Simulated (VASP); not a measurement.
# ZrS2 in VASP: a series of runs

ZrS2 is run at these levels: PBE+D3(BJ); tasks: single point.

All numbers are computed with VASP 6.6.1; they aren't measurements. Logs are shortened: lines on timing, memory, paths and dates and some standing lists are left out, and cuts for length are marked.

### Step 1. The cell of the first run

The cell holds a slab with vacuum, 3 atoms: a = 3.503 Å, b = 3.503 Å, c = 31.842 Å, α = 90.00°, β = 90.00°, γ = 120.00°.

### Step 2. Single point, PBE+D3(BJ)

Input file INCAR:

```
SYSTEM = ZrS2
PREC = Accurate
ENCUT = 400
EDIFF = 1E-6
ISMEAR = 0
SIGMA = 0.02
LREAL = .FALSE.
LASPH = .TRUE.
NELM = 120
ALGO = Normal
ISIF = 2
LWAVE = .FALSE.
LCHARG = .TRUE.
LDIPOL = .TRUE.
IDIPOL = 3
DIPOL = 0.5 0.5 0.500
GGA = PE
IVDW = 12
LELF = .TRUE.
LVHAR = .TRUE.
LVACPOTAV = .TRUE.
NBANDS = 19
GGA_COMPAT = .FALSE.
NELMDL = -8
```

Input file KPOINTS:

```
regular mesh
0
G
  9 9 1
  0 0 0
```

Input file POSCAR:

```
ZrS2
1.0
    3.5030000000      0.0000000000      0.0000000000
   -1.7515000000      3.0336869895      0.0000000000
    0.0000000000      0.0000000000     31.8416303012
S Zr
2 1
Direct
    0.6666666667      0.3333333333      0.4541951845
    0.3333333333      0.6666666667      0.5458048155
    0.0000000000      0.0000000000      0.5000000000
```

Potentials or basis: VASP PAW PBE potentials, release 64 (S, Zr_sv).

The run is started by

```console
cat potpaw_PBE.64/S/POTCAR potpaw_PBE.64/Zr_sv/POTCAR > POTCAR
mpirun -np 1 vasp_std > vasp.out
```

OUTCAR:

```text
SYSTEM = ZrS2
   PREC = Accurate
   ENCUT = 400
   EDIFF = 1E-6
   ISMEAR = 0
   LREAL = .FALSE.
   LASPH = .TRUE.
   NELM = 120
   ISIF = 2
   GGA = PE
   IVDW = 12
   NELMDL = -8
 IVDW          = 12

 ion  position               nearest neighbor table
   1  0.667  0.333  0.454-   3 2.49   3 2.49   3 2.49
   2  0.333  0.667  0.546-   3 2.49   3 2.49   3 2.49
   3  0.000  0.000  0.500-   1 2.49   2 2.49   1 2.49   2 2.49   1 2.49   2 2.49

  LATTYP: Found a hexagonal cell.
 ALAT       =     3.5030000000
 C/A-ratio  =     9.0898173854

  Lattice vectors:

 A1 = (   3.5030000000,   0.0000000000,   0.0000000000)
 A2 = (  -1.7515000000,   3.0336869895,   0.0000000000)
 A3 = (   0.0000000000,   0.0000000000,  31.8416303012)

Analysis of symmetry for initial positions (statically):
=====================================================================
 Subroutine PRICEL returns:
 Original cell was already a primitive cell.

 Routine SETGRP: Setting up the symmetry group for a
 hexagonal supercell.

 Subroutine GETGRP returns: Found 12 space group operations
 (whereof 12 operations were pure point group operations)
 out of a pool of 24 trial point group operations.

The static configuration has the point symmetry D_3d.

Analysis of symmetry for dynamics (positions and initial velocities):
=====================================================================
 Subroutine PRICEL returns:
 Original cell was already a primitive cell.

 Routine SETGRP: Setting up the symmetry group for a
 hexagonal supercell.

 Subroutine GETGRP returns: Found 12 space group operations
 (whereof 12 operations were pure point group operations)
 out of a pool of 24 trial point group operations.

The dynamic configuration has the point symmetry D_3d.

 Subroutine INISYM returns: Found 12 space group operations
 (whereof 12 operations are pure point group operations),
 and found     1 'primitive' translations

----------------------------------------------------------------------------------------

                                     Primitive cell

  volume of cell :     338.3812

  direct lattice vectors                    reciprocal lattice vectors
     3.503000000  0.000000000  0.000000000     0.285469597  0.164815949  0.000000000
    -1.751500000  3.033686990  0.000000000     0.000000000  0.329631898  0.000000000
     0.000000000  0.000000000 31.841630301     0.000000000  0.000000000  0.031405427

  length of vectors
     3.503000000  3.503000000 31.841630301     0.329631898  0.329631898  0.031405427

  position of ions in fractional coordinates (direct lattice)
     0.666666667  0.333333333  0.454195185
     0.333333333  0.666666667  0.545804815
     0.000000000  0.000000000  0.500000000

  ion indices of the primitive-cell ions
   primitive index   ion index
                 1           1
                 2           2
                 3           3

----------------------------------------------------------------------------------------

 KPOINTS: regular mesh

Automatic generation of k-mesh.
 Grid dimensions read from file:
 generate k-points for:    9    9    1

 Generating k-lattice:

  Cartesian coordinates                     Fractional coordinates (reciprocal lattice)
     0.031718844  0.018312883  0.000000000     0.111111111 -0.000000000  0.000000000
     0.000000000  0.036625766  0.000000000     0.000000000  0.111111111  0.000000000
     0.000000000  0.000000000  0.031405427     0.000000000  0.000000000  1.000000000

  Length of vectors
     0.036625766  0.036625766  0.031405427

  Shift w.r.t. Gamma in fractional coordinates (k-lattice)
     0.000000000  0.000000000  0.000000000

 Subroutine IBZKPT returns following result:
 ===========================================

 Found     12 irreducible k-points:

 Following reciprocal coordinates:
            Coordinates               Weight
  0.000000  0.000000  0.000000      1.000000
  0.111111  0.000000  0.000000      6.000000
  0.222222 -0.000000  0.000000      6.000000
  0.333333 -0.000000  0.000000      6.000000
  0.444444 -0.000000  0.000000      6.000000
  0.111111  0.111111  0.000000      6.000000
  0.222222  0.111111  0.000000     12.000000
  0.333333  0.111111  0.000000     12.000000
  0.444444  0.111111  0.000000      6.000000
  0.222222  0.222222  0.000000      6.000000
  0.333333  0.222222  0.000000     12.000000
  0.333333  0.333333  0.000000      2.000000
   k-points           NKPTS =     12   k-points in BZ     NKDIM =     12   number of bands    NBANDS=     19
   number of dos      NEDOS =    301   number of ions     NIONS =      3
   total plane-waves  NPLWV = 120960
   dimension x,y,z NGX =    24 NGY =   24 NGZ =  210
   dimension x,y,z NGXF=    48 NGYF=   48 NGZF=  420
   ions per type =               2   1
   NGX,Y,Z   is equivalent  to a cutoff of  11.39, 11.39, 10.96 a.u.
   NGXF,Y,Z  is equivalent  to a cutoff of  22.78, 22.78, 21.93 a.u.
 SYSTEM =  ZrS2
   PREC   = accura    normal or accurate (medium, high low for compatibility)
   ISTART =      0    job   : 0-new  1-cont  2-samecut
   ICHARG =      2    charge: 1-file 2-atom 10-const
   ISPIN  =      1    spin polarized calculation?
   LNONCOLLINEAR =      F non collinear calculations
   LSORBIT =      F    spin-orbit coupling
   LASPH  =      T    aspherical Exc in radial PAW
   ENCUT  =  400.0 eV  29.40 Ry    5.42 a.u.   5.71  5.71 51.93*2*pi/ulx,y,z
   NELM   =    120;   NELMIN=  2; NELMDL= -8     # of ELM steps
   EDIFF  = 0.1E-05   stopping-criterion for ELM
   LREAL  =      F    real-space projection
   EDIFFG = 0.1E-04   stopping-criterion for IOM
   NSW    =      0    number of steps for IOM
   IBRION =     -1    ionic relax: 0-MD 1-quasi-New 2-CG
   NFREE  =      0    steps in history (QN), initial steepest desc. (CG)
   ISIF   =      2    stress and relaxation
   ISYM   =      2    0-nonsym 1-usesym 2-fastsym
   POTIM  = 0.5000    time-step for ionic-motion
   TEBEG  =    0.0;   TEEND  =   0.0 temperature during run
   PSTRESS=    0.0 pullay stress
   NELECT =      24.0000    total number of electrons
   NUPDOWN=      -1.0000    fix difference up-down
   EMIN   =  10.00;   EMAX   =-10.00  energy-range for DOS
   EFERMI =   0.00;   METHOD = LEGACY
   ISMEAR =     0;   SIGMA  =   0.02  broadening in eV -4-tet -1-fermi 0-gaus
   EFERMI_NEDOS =   21; number of points for ismear=-14 and -15
   IALGO  =     38    algorithm
   IMIX   =      4    mixing-type and parameters
     AMIX     =   0.40;   BMIX     =  1.00
     AMIX_MAG =   1.60;   BMIX_MAG =  1.00
  volume/ion in A,a.u.               =     112.79       761.17
  Fermi-wavevector in a.u.,A,eV,Ry     =   0.677657  1.280586  6.248052  0.459219
  Thomas-Fermi vector in A             =   1.755330
   LORBIT       =      0    0 simple, 1 ext, 2 COOP (PROOUT), +10 PAW based schemes
   GGA     = PE    functional components
   LHFCALC =     F    Hartree Fock is set to
   AEXX    =    0.0000 exact exchange contribution
   IVDW    =    12    specifies the selected vdW correction
   LEPSILON=     F    determine dielectric tensor
   LRPA    =     F    only Hartree local field effects (RPA)
 non-spin polarized calculation
 Gauss-broadening in eV      SIGMA  =   0.02
  energy-cutoff  :      400.00
  volume of cell :      338.38
 maximum number of plane-waves:      6162
 NGX is ok and might be reduce to    24

 dipolmoment           0.000000      0.000000      0.000000 electrons x Angstroem

 number of electron      23.9999995 magnetization

 dipolmoment           0.000000      0.000000     -0.000000 electrons x Angstroem

 Free energy of the ion-electron system (eV)
  ---------------------------------------------------
  ext. energy  EPLUGINS =         0.00000000
  ---------------------------------------------------
  free energy    TOTEN  =       -21.18292348 eV

  energy without entropy =      -21.18292348  energy(sigma->0) =      -21.18292348

 E-fermi :  -3.7566     XC(G=0):  -2.1738

 val. band max:       -3.9526380444   @ k =   0.0000   0.0000   0.0000
 cond. band min:      -3.1435084316   @ k =   0.4444  -0.0000   0.0000
 fundamental gap:      0.8091296128
 Fermi energy:        -3.7566128831

 k-point     1 :       0.0000    0.0000    0.0000
  band No.  band energies     occupation
      1     -52.6043      2.00000
      2     -30.7668      2.00000
      3     -30.5251      2.00000
      4     -30.5251      2.00000
      5     -16.8964      2.00000
      6     -15.5914      2.00000
[... 11 lines left out ...]
     18       1.5741      0.00000
     19       1.7492      0.00000

 k-point     2 :       0.1111    0.0000    0.0000
  band No.  band energies     occupation
      1     -52.6001      2.00000
      2     -30.7549      2.00000
      3     -30.5775      2.00000
      4     -30.5360      2.00000
      5     -16.7415      2.00000
      6     -15.6112      2.00000
[... 11 lines left out ...]
     18       1.8767      0.00000
     19       2.0284      0.00000

 k-point     3 :       0.2222   -0.0000    0.0000
  band No.  band energies     occupation
      1     -52.5893      2.00000
      2     -30.7275      2.00000
      3     -30.7046      2.00000
      4     -30.5637      2.00000
      5     -16.3431      2.00000
      6     -15.6499      2.00000
[... 11 lines left out ...]
     18       2.5324      0.00000
     19       2.7108      0.00000

 k-point     4 :       0.3333   -0.0000    0.0000
  band No.  band energies     occupation
      1     -52.5770      2.00000
      2     -30.8520      2.00000
      3     -30.6886      2.00000
      4     -30.5949      2.00000
      5     -15.9868      2.00000
      6     -15.5498      2.00000
[... 143 lines left out ...]
     18       3.8207      0.00000
     19       4.0322      0.00000

 k-point    11 :       0.3333    0.2222    0.0000
  band No.  band energies     occupation
      1     -52.5654      2.00000
      2     -30.8872      2.00000
      3     -30.7246      2.00000
      4     -30.6563      2.00000
      5     -15.6815      2.00000
      6     -15.3837      2.00000
[... 11 lines left out ...]
     18       4.0444      0.00000
     19       4.5430      0.00000

 k-point    12 :       0.3333    0.3333    0.0000
  band No.  band energies     occupation
      1     -52.5632      2.00000
      2     -30.8213      2.00000
      3     -30.8213      2.00000
      4     -30.6509      2.00000
      5     -15.4897      2.00000
      6     -15.4897      2.00000
[... 11 lines left out ...]
     18       4.6778      0.00000
     19       5.1637      0.00000

------------------------ aborting loop because EDIFF is reached ----------------------------------------

 Edisp (eV)   -0.80458

 E8    (eV) :    -0.3653

  FORCE on cell =-STRESS in cart. coord.  units (eV):
  Direction    XX          YY          ZZ          XY          YZ          ZX
  --------------------------------------------------------------------------------------
  -------------------------------------------------------------------------------------
  Total       4.34024     4.34024     2.56109     0.00000     0.00000     0.00000
  in kB      20.55032    20.55032    12.12633     0.00000     0.00000     0.00000
  external pressure =       17.74 kB  Pullay stress =        0.00 kB

 VOLUME and BASIS-vectors are now :
 -----------------------------------------------------------------------------
  energy-cutoff  :      400.00
  volume of cell :      338.38
      direct lattice vectors                 reciprocal lattice vectors
     3.503000000  0.000000000  0.000000000     0.285469597  0.164815949  0.000000000
    -1.751500000  3.033686990  0.000000000     0.000000000  0.329631898  0.000000000
     0.000000000  0.000000000 31.841630301     0.000000000  0.000000000  0.031405427

 POSITION                                       TOTAL-FORCE (eV/Angst)
 -----------------------------------------------------------------------------------
      1.75150      1.01123     14.46232        -0.000000      0.000000     -0.895238
     -0.00000      2.02246     17.37932         0.000000     -0.000000      0.895238
      0.00000      0.00000     15.92082        -0.000000      0.000000      0.000000
 -----------------------------------------------------------------------------------
    total drift:                               -0.000000      0.000000      0.000000

  FREE ENERGIE OF THE ION-ELECTRON SYSTEM (eV)
  ---------------------------------------------------
  free  energy   TOTEN  =       -21.9875047424 eV

  energy  without entropy=      -21.9875047424  energy(sigma->0) =      -21.98750474

 vacuum level on the upper side and lower side of the slab         2.150         2.150
```

It took 1.7 min on 1 thread of Intel Xeon 8481C, shared host; peak memory 0.35 GiB.

Results:

| Item | Value |
| --- | --- |
| Free energy | -21.9875 eV |
| Largest force | 0.895 eV/Å |
| Band gap on the k mesh | 0.81 eV (least direct gap 1.64 eV) |
| Dispersion energy per atom | -0.268 eV |

Forces in eV/Å, atoms in the order of the input:
```
S    0.000  0.000 -0.895
S    0.000  0.000  0.895
Zr   0.000  0.000  0.000
```

Levels at points of the mesh, in eV from the valence-band top:
```
           k point  band 8  band 9  band 10  band 11  band 12  band 13  band 14  band 15  band 16  band 17
(0.00, 0.00, 0.00)   -2.83   -2.83    -1.26     0.00     0.00     1.64     1.64     2.40     5.42     5.42
```

[end of part 1 of 2]
